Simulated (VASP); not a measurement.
Runs of VASP 6.6.1 on SrHgN. The structure is that of space group P4/mmm (No. 123), or close to it. The cells are those of the table. The cell was generated, and may not be a known phase.

```tsv
task	cell	k mesh	cutoff (eV)	gap on the mesh (eV)	pressure (GPa)	relaxed volume (Å³/atom)
relaxation of cell and atoms	relaxed from a = 5.061, b = 5.061, c = 4.509 Å, 3 atoms	10 × 10 × 10	600	none	0.0	(a)
relaxation of cell and atoms	relaxed from a = 3.947, b = 3.974, c = 4.005 Å, 3 atoms	4 × 4 × 4	600	none	-0.1	36.94
single point	a = 3.947, b = 3.974, c = 4.005 Å, 3 atoms	4 × 4 × 4	520	none	24.6	-
single point	a = 5.264, b = 5.264, c = 4.294 Å, 3 atoms	10 × 10 × 10	520	none	0.2	-
single point	a = 5.051, b = 5.070, c = 4.509 Å, 3 atoms	4 × 4 × 4	520	none	(b)	-
```

Alike in all rows: level PBE; potentials or basis VASP PAW PBE potentials, release 64 (Sr_sv, Hg, N); no spin polarisation; smearing gaussian 0.1 eV.

Task: Fill in the values left out.

Result: (a) 39.62; (b) 0.4.

Caveats: some runs use coarse meshes; spin-orbit coupling is left out, which moves the levels of the heavy elements; the volume moved by over 15 % at a fixed basis, so the end points are rough (at least some runs).

A k mesh can miss the band edges, and the runs leave out spin-orbit coupling on Hg, Sr.

A gap of «none» marks levels without a gap at the run's occupations.

Wall time of the runs with 3 atoms in the input: PBE single point (3 runs), 46 s to 11 min each; PBE cell relaxation (2 runs), 6.6 to 49 min each. They ran on one MPI rank of virtual AMD Turin. Launch command: `mpirun -np 1 vasp_std > vasp.out`. This isn't a like-for-like benchmark. The hosts were shared, so the times are rough.
